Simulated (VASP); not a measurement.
# TiSe2 (P-3m1) in VASP: notebook

Aim: see how the results for TiSe2 move with the level of theory and the settings. Levels: B3LYP, PBE. Tasks: single point.

The COD entry that gives the cell may itself be a prediction, so a difference from it is no test against experiment.

All numbers are computed with VASP 6.6.1; they aren't measurements. Logs are shortened: lines on timing, memory, paths and dates and some standing lists are left out, and cuts for length are marked.

**1. The cell of the first run**

Symmetry: P-3m1, No. 164, trigonal system. The conventional cell has a = 3.536 Å, b = 3.536 Å, c = 6.004 Å, α = 90.00°, β = 90.00°, γ = 120.00°. Se (site symmetry 3m) has 3 Ti at 2.55 Å within 3.4 Å. Ti (site symmetry -3m) has 6 Se at 2.55 Å within 3.4 Å.

**2. Single point, B3LYP**

POSCAR reads:

```
TiSe2
1.0
    3.5360000000      0.0000000000      0.0000000000
   -1.7680000000      3.0622658278      0.0000000000
    0.0000000000      0.0000000000      6.0040000000
Se Ti
2 1
Direct
    0.6666666667      0.3333333333      0.7448000000
    0.3333333333      0.6666666667      0.2552000000
    0.0000000000      0.0000000000      0.0000000000
```

INCAR.step1 reads:

```
SYSTEM = TiSe2
ALGO = Normal ; EDIFF = 1E-5
ENCUT = 400 ; GGA = PE
GGA_COMPAT = .False. ; ISIF = 2
ISMEAR = -1 ; LASPH = .True.
LCHARG = .False. ; LREAL = .False.
LWAVE = .True. ; NBANDS = 19
NELM = 120 ; PREC = Accurate
SIGMA = 0.05
```

INCAR.step2 reads:

```
SYSTEM = TiSe2
AEXX = 0.2 ; AGGAC = 0.81
AGGAX = 0.72 ; ALDAC = 0.19
ALGO = Normal ; EDIFF = 1E-6
ENCUT = 400 ; GGA = B3
GGA_COMPAT = .False. ; ISIF = 2
ISMEAR = -1 ; ISTART = 1
LASPH = .True. ; LCHARG = .False.
LHFCALC = .True. ; LREAL = .False.
LWAVE = .False. ; NBANDS = 19
NELM = 120 ; PREC = Accurate
PRECFOCK = Normal ; SIGMA = 0.05
```

KPOINTS reads:

```
k-points
0
Gamma
  5 5 3
  0 0 0
```

Potentials or basis: VASP PAW PBE potentials, release 64 (Se, Ti_sv).

Command:

```console
$ cat potpaw_PBE.64/Se/POTCAR potpaw_PBE.64/Ti_sv/POTCAR > POTCAR
$ cp INCAR.step1 INCAR
$ mpirun -np 1 vasp_std > vasp.out
$ cp INCAR.step2 INCAR
$ mpirun -np 1 vasp_std > vasp.out
```

OUTCAR:

```text
SYSTEM = TiSe2
   AEXX = 0.2
   EDIFF = 1E-6
   ENCUT = 400
   GGA = B3
   ISIF = 2
   ISMEAR = -1
   ISTART = 1
   LASPH = .True.
   LHFCALC = .True.
   LREAL = .False.
   NELM = 120
   PREC = Accurate
   PRECFOCK = Normal

 ion  position               nearest neighbor table
   1  0.667  0.333  0.745-   3 2.55   3 2.55   3 2.55
   2  0.333  0.667  0.255-   3 2.55   3 2.55   3 2.55
   3  0.000  0.000  0.000-   1 2.55   2 2.55   1 2.55   2 2.55   1 2.55   2 2.55

  LATTYP: Found a hexagonal cell.
 ALAT       =     3.5360000000
 C/A-ratio  =     1.6979638009

  Lattice vectors:

 A1 = (   3.5360000000,   0.0000000000,   0.0000000000)
 A2 = (  -1.7680000000,   3.0622658278,   0.0000000000)
 A3 = (   0.0000000000,   0.0000000000,   6.0040000000)

Analysis of symmetry for initial positions (statically):
=====================================================================
 Subroutine PRICEL returns:
 Original cell was already a primitive cell.

 Routine SETGRP: Setting up the symmetry group for a
 hexagonal supercell.

 Subroutine GETGRP returns: Found 12 space group operations
 (whereof 12 operations were pure point group operations)
 out of a pool of 24 trial point group operations.

The static configuration has the point symmetry D_3d.

Analysis of symmetry for dynamics (positions and initial velocities):
=====================================================================
 Subroutine PRICEL returns:
 Original cell was already a primitive cell.

 Routine SETGRP: Setting up the symmetry group for a
 hexagonal supercell.

 Subroutine GETGRP returns: Found 12 space group operations
 (whereof 12 operations were pure point group operations)
 out of a pool of 24 trial point group operations.

The dynamic configuration has the point symmetry D_3d.

 Subroutine INISYM returns: Found 12 space group operations
 (whereof 12 operations are pure point group operations),
 and found     1 'primitive' translations

----------------------------------------------------------------------------------------

[... 80 lines left out ...]
   NELM   =    120;   NELMIN=  2; NELMDL=  0     # of ELM steps
   EDIFF  = 0.1E-05   stopping-criterion for ELM
   LREAL  =      F    real-space projection
   EDIFFG = 0.1E-04   stopping-criterion for IOM
   NSW    =      0    number of steps for IOM
   IBRION =     -1    ionic relax: 0-MD 1-quasi-New 2-CG
   NFREE  =      0    steps in history (QN), initial steepest desc. (CG)
   ISIF   =      2    stress and relaxation
   ISYM   =      3    0-nonsym 1-usesym 2-fastsym
   POTIM  = 0.5000    time-step for ionic-motion
   TEBEG  =    0.0;   TEEND  =   0.0 temperature during run
   PSTRESS=    0.0 pullay stress
   NELECT =      24.0000    total number of electrons
   NUPDOWN=      -1.0000    fix difference up-down
   EMIN   =  10.00;   EMAX   =-10.00  energy-range for DOS
   EFERMI =   0.00;   METHOD = LEGACY
   ISMEAR =    -1;   SIGMA  =   0.05  broadening in eV -4-tet -1-fermi 0-gaus
   EFERMI_NEDOS =   21; number of points for ismear=-14 and -15
   IALGO  =     38    algorithm
   IMIX   =      1    mixing-type and parameters
     AMIX     =   0.40;   BMIX     =  1.00
     AMIX_MAG =   1.60;   BMIX_MAG =  1.00
  volume/ion in A,a.u.               =      21.67       146.24
  Fermi-wavevector in a.u.,A,eV,Ry     =   1.174393  2.219280 18.765127  1.379198
  Thomas-Fermi vector in A             =   2.310790
   LORBIT       =      0    0 simple, 1 ext, 2 COOP (PROOUT), +10 PAW based schemes
   GGA     = B3    functional components
   LHFCALC =     T    Hartree Fock is set to
   PRECFOCK=normal    Normal, Fast or Accurate (Low or Medium for compatibility)
   ENCUT4O =  -1.0   cutoff for four orbital integrals eV
   NKREDX  =     1    reduce k-point grid by
   NKREDY  =     1    reduce k-point grid by
   NKREDZ  =     1    reduce k-point grid by
   AEXX    =    0.2000 exact exchange contribution
   HFSCREEN=    0.0000 screening length (either q_TF or 0.3 A-1)
   HFSCREENC=   0.0000 screening length for correlation (either q_TF or 0.3 A-1)
   ENCUTFOCK=  -1.0 apply spherical cutoff to Coloumb kernel
   IVDW    =     0    specifies the selected vdW correction
   LEPSILON=     F    determine dielectric tensor
   LRPA    =     F    only Hartree local field effects (RPA)
 non-spin polarized calculation
  energy-cutoff  :      400.00
  volume of cell :       65.01
 maximum number of plane-waves:      1192
 NGX is ok and might be reduce to    24
  NGX = 18; NGY = 18; NGZ = 30

 number of electron      24.0000011 magnetization

 Free energy of the ion-electron system (eV)
  ---------------------------------------------------
  ext. energy  EPLUGINS =         0.00000000
  ---------------------------------------------------
  free energy    TOTEN  =       -21.15381725 eV

  energy without entropy =      -21.14842398  energy(sigma->0) =      -21.15112061

 E-fermi :   5.1961     XC(G=0):  -7.9464

 val. band max:        4.7935640675   @ k =   0.0000   0.0000   0.3333
 cond. band min:       5.2322980691   @ k =   0.0000   0.4000   0.3333
 fundamental gap:      0.4387340015
 Fermi energy:         5.1961393069

 k-point     1 :       0.0000    0.0000    0.0000
  band No.  band energies     occupation
      1     -57.1209      2.00000
      2     -32.1838      2.00000
      3     -32.1532      2.00000
      4     -32.1532      2.00000
      5     -10.7124      2.00000
      6      -9.1637      2.00000
[... 241 lines left out ...]
      6      -8.8019      2.00000
[... 11 lines left out ...]
     18      12.1263      0.00000
     19      13.4967      0.00000

------------------------ aborting loop because EDIFF is reached ----------------------------------------

  FORCE on cell =-STRESS in cart. coord.  units (eV):
  Direction    XX          YY          ZZ          XY          YZ          ZX
  --------------------------------------------------------------------------------------
  -------------------------------------------------------------------------------------
  Total        1.8256508      1.8256508      1.2122003      0.0000000      0.0000000      0.0000000
  in kB       44.9917058     44.9917058     29.8737097      0.0000000      0.0000000      0.0000000
  external PRESSURE =      39.9523738 kB  Pullay stress =       0.0000000 kB

 VOLUME and BASIS-vectors are now :
 -----------------------------------------------------------------------------
  energy-cutoff  :      400.00
  volume of cell :       65.01
      direct lattice vectors                 reciprocal lattice vectors
     3.536000000  0.000000000  0.000000000     0.282805430  0.163277791  0.000000000
    -1.768000000  3.062265828  0.000000000     0.000000000  0.326555582  0.000000000
     0.000000000  0.000000000  6.004000000     0.000000000  0.000000000  0.166555630

 POSITION                                       TOTAL-FORCE (eV/Angst)
 -----------------------------------------------------------------------------------
      1.76800      1.02076      4.47178         0.000000      0.000000      0.152221
     -0.00000      2.04151      1.53222        -0.000000     -0.000000     -0.152221
      0.00000      0.00000      0.00000        -0.000000      0.000000     -0.000000
 -----------------------------------------------------------------------------------
    total drift:                                0.000000     -0.000000      0.000000

  FREE ENERGIE OF THE ION-ELECTRON SYSTEM (eV)
  ---------------------------------------------------
  free  energy   TOTEN  =       -21.1538172526 eV

  energy  without entropy=      -21.1484239763  energy(sigma->0) =      -21.15112061
```

It took 9.9 min on 1 thread of Intel Xeon 6975P-C (Granite Rapids), shared host; peak memory 0.16 GiB.

Results:

```
Free energy            : -21.1538 eV
Pressure               : 4.0 GPa
Largest force          : 0.152 eV/Å
Band gap on the k mesh : zero (band 12 reaches 5.40 eV, above the bottom of band 13 at 5.23 eV)
```

Forces on the atoms (eV/Å):
```
Se   0.000  0.000  0.152
Se   0.000  0.000 -0.152
Ti   0.000  0.000  0.000
```

Caveat: the k points lie up to 0.41 Å⁻¹ apart; the PAW data sets were made with another functional, which shifts forces and pressure a little; this functional lacks dispersion, which binds the layers, so the pressure and a relaxed spacing across them are unreliable.

**3. Single point, PBE**

INCAR reads:

```
PREC = Accurate
ENCUT = 500
EDIFF = 1E-6
ISMEAR = -1
SIGMA = 0.03
LREAL = False
LASPH = True
NELM = 120
ALGO = Normal
ISIF = 2
LWAVE = False
LCHARG = False
GGA = PE
NBANDS = 19
GGA_COMPAT = False
```

KPOINTS reads:

```
regular mesh
0
Gamma
  4 4 2
```

POSCAR is that of step 2.

Potentials or basis: VASP PAW PBE potentials, release 64 (Se, Ti_sv).

Command:

```console
$ cat potpaw_PBE.64/Se/POTCAR potpaw_PBE.64/Ti_sv/POTCAR > POTCAR
$ mpirun -np 1 vasp_std > vasp.out
```

Wall time 20 s (1 thread of AMD EPYC 7R43 (Zen 3), shared host); peak memory 0.14 GiB.

The run converged. Its results:

* Free energy: -18.0790 eV
* Pressure: 1.4 GPa
* Largest force: 0.210 eV/Å
* Band gap on the k mesh: zero (band 12 reaches 5.25 eV, above the bottom of band 13 at 4.68 eV)

Forces in eV/Å, atoms in the order of the input:
```
Se   0.000  0.000 -0.210
Se   0.000  0.000  0.210
Ti   0.000  0.000  0.000
```

Stress tensor (GPa, compression positive):
```
0.54 0.00 0.00
0.00 0.54 0.00
0.00 0.00 3.26
```

Levels at points of the mesh, in eV from the Fermi level:
```tsv
k point	band 10	band 11	band 12	band 13	band 14	band 15
(0.00, 0.00, 0.00)	0.04	0.31	0.31	0.37	0.37	0.55
(0.50, 0.00, 0.00)	-2.84	-2.42	-1.54	-0.01	1.27	1.65
(0.00, 0.00, 0.50)	-2.38	0.09	0.09	0.36	0.36	1.12
(0.50, 0.00, 0.50)	-2.63	-1.35	-1.14	-0.26	1.27	1.62
```

Caveat: the k points lie up to 0.52 Å⁻¹ apart; this functional lacks dispersion, which binds the layers, so the pressure and a relaxed spacing across them are unreliable.
